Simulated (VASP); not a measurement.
HoSi2O, 4 atoms in the cell. Symmetry: P6/mmm, No. 191, hexagonal system. The conventional cell has a = 4.306 Å, b = 4.306 Å, c = 4.303 Å, α = 90.00°, β = 90.00°, γ = 120.00°. Within 2.8 Å of Ho (site symmetry 6/mmm) lie 2 O at 2.15 Å. Si (site symmetry -6m2) has 3 O at 2.49 Å and 3 Si at 2.49 Å and 6 Ho at 3.29 Å within 3.3 Å. Within 2.8 Å of O (site symmetry 6/mmm) lie 2 Ho at 2.15 Å and 6 Si at 2.49 Å. The cell was generated, and may not be a known phase.

| Item | Value |
| --- | --- |
| Program | VASP 6.6.1 |
| Task | relaxation of cell and atoms |
| Functional | PBE |
| Potentials or basis | VASP PAW PBE potentials, release 64 (Ho, Si, O) |
| Cutoff | 800 eV |
| k mesh | 12 × 12 × 12 |
| Occupations | gaussian, width 0.1 eV |
| Spin | no spin polarisation |
| Dipole correction | no |
| Second try | crashed |
| Further INCAR settings | ALGO = All; EDIFF = 1e-07; IBRION = 2; EDIFFG = -0.01; NSW = 100; ISIF = 3 |

Potentials or basis: VASP PAW PBE potentials, release 64 (Ho, Si, O).

Command:

```console
$ cat potpaw_PBE.64/Ho/POTCAR potpaw_PBE.64/Si/POTCAR potpaw_PBE.64/O/POTCAR > POTCAR
$ mpirun -np 4 vasp_std > vasp.out
```

Hardware: 4 MPI ranks on Intel(R) Xeon(R) Platinum 8259CL CPU @ 2.50GHz (Skylake/Cascade Lake), with other jobs on the host.

Q: Estimate the wall time of this run.

A: Run time: 27 min on 4 MPI ranks on Intel(R) Xeon(R) Platinum 8259CL CPU @ 2.50GHz (Skylake/Cascade Lake), on a shared host, peak memory 0.9 GiB a rank. Counts: scf iterations 296, k points 133, ion steps 4.
